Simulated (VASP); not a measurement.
A run of VASP 6.6.1 is set up as follows.

File INCAR:

```
SYSTEM = Mg
  PREC = Accurate
  ENCUT = 520
  EDIFF = 1E-7
  ISMEAR = 0
  SIGMA = 0.15
  LREAL = .FALSE.
  LASPH = .TRUE.
  NELM = 80
  ALGO = Normal
  ISIF = 2
  LWAVE = .FALSE.
  LCHARG = .FALSE.
  GGA = PS
  NBANDS = 7
```

File KPOINTS:

```
Automatic mesh
0
G
  18 18 18
  0 0 0
```

POSCAR

```
Mg
1.0
   -1.9495000000      1.9495000000      1.8339000000
    1.9495000000     -1.9495000000      1.8339000000
    1.9495000000      1.9495000000     -1.8339000000
Mg
1
Direct
    0.0000000000      0.0000000000      0.0000000000
```

Potentials or basis: VASP PAW PBE potentials, release 64 (Mg).

Command:

```bash
$ cat potpaw_PBE.64/Mg/POTCAR > POTCAR
$ mpirun -np 1 vasp_std > vasp.out
```

**Question.** Estimate the pressure.

**Answer.** -5.1 GPa.

**Question.** Predict the band gap on the k mesh.

**Answer.** Zero (bands 1 and 2 overlap by 4.15 eV).

Stress tensor (GPa, compression positive):
```
-5.06  0.00  0.00
 0.00 -5.06  0.00
 0.00  0.00 -5.16
```

Caveat: the cell stands under tension; the PAW data sets were made with another functional, which shifts forces and pressure a little.

The PBEsol single point behind this took 59 s of wall time on one MPI rank of Intel Xeon 8481C. The host was shared with other jobs, which can slow a run.
